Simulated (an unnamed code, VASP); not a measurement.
# Ag: VASP beside the unnamed code

POSCAR

```
Ag
1.0
    0.0000000000      2.2065480000      2.0431000000
    2.2065480000      0.0000000000      2.0431000000
    2.2065480000      2.2065480000      0.0000000000
Ag
1
Direct
    0.0000000000      0.0000000000      0.0000000000
```

Contents of INCAR.step1:

```
ALGO = Normal ; EDIFF = 1E-4
ENCUT = 520 ; GGA = PE
ISMEAR = 0 ; LASPH = T
LCHARG = F ; LREAL = F
LWAVE = T ; NBANDS = 12
NELM = 60 ; PREC = Accurate
SIGMA = 0.15
```

Contents of INCAR.step2:

```
ALGO = Normal ; EDIFF = 1E-6
ENCUT = 520 ; ISIF = 2
ISMEAR = 0 ; ISTART = 1
LASPH = T ; LCHARG = F
LMIXTAU = T ; LREAL = F
LWAVE = F ; METAGGA = R2SCAN
NBANDS = 12 ; NELM = 60
PREC = Accurate ; SIGMA = 0.15
```

Contents of KPOINTS:

```
k-points
0
Gamma
  20 20 20
```

Input for the unnamed code:

```yaml
crystal:
  lattice:
    - [0.0, 2.206548, 2.0431]
    - [2.206548, 0.0, 2.0431]
    - [2.206548, 2.206548, 0.0]
  atoms:
    - { symbol: Ag, position: [0.0, 0.0, 0.0] }
basis:
  ecutwfc: 500
kpoints:
  mp_grid: { grid: [20, 20, 20] }
hamiltonian:
  xc: r2scan
scf:
  occupations: { method: gaussian, width: 0.15 }
output:
  forces: true
  stress: true
  eigenvalues: true
```

Change from the starting cell: strain +0.080 along x and y, +0.000 along z, atoms carried along.

Alike in both runs: task single point; functional r2SCAN; k mesh 20 × 20 × 20; occupations gaussian, width 0.15 eV; no spin polarisation.

|  | VASP | unnamed code |
| --- | --- | --- |
| version | VASP 6.6.1 | unnamed code |
| potentials or method | VASP PAW PBE potentials, release 64 (Ag) | scalar-relativistic, plane waves, PAW |
| plane-wave cutoff (eV) | 520 | 500 |
| valence electrons in the cell | 11 | 19 |

VASP gave:

- gap on the k mesh at the Fermi level (eV): none
- pressure (GPa): -9.6
- traceless stress, the component that is largest in VASP (GPa): 0.75

**Question.** Which values does the unnamed code return?

**Answer.** gap on the k mesh at the Fermi level (eV): none; pressure (GPa): -9.6; traceless stress, the component that is largest in VASP (GPa): 0.74.

VASP's potentials were made for PBE, not for r2SCAN. A gap of «none» marks a metal or a gap that the smearing closes. VASP's potentials hold 11 valence electrons a cell and the unnamed code's 19, so a difference there can come from the potentials and not from the codes.

Cost of the runs:

- unnamed code: 13 s of wall time on 1 thread of an Intel Xeon Platinum 8488C (Sapphire Rapids), started by `dft run input.yaml --threads 1 --pin off --max-ram 2560MiB --backend cpu --events-out ev --progress --plain --runs-dir out`.

Each time is that of a single run on a host shared with other jobs, which can slow it. A run may also have computed things that aren't shown. The unnamed code was a development build.
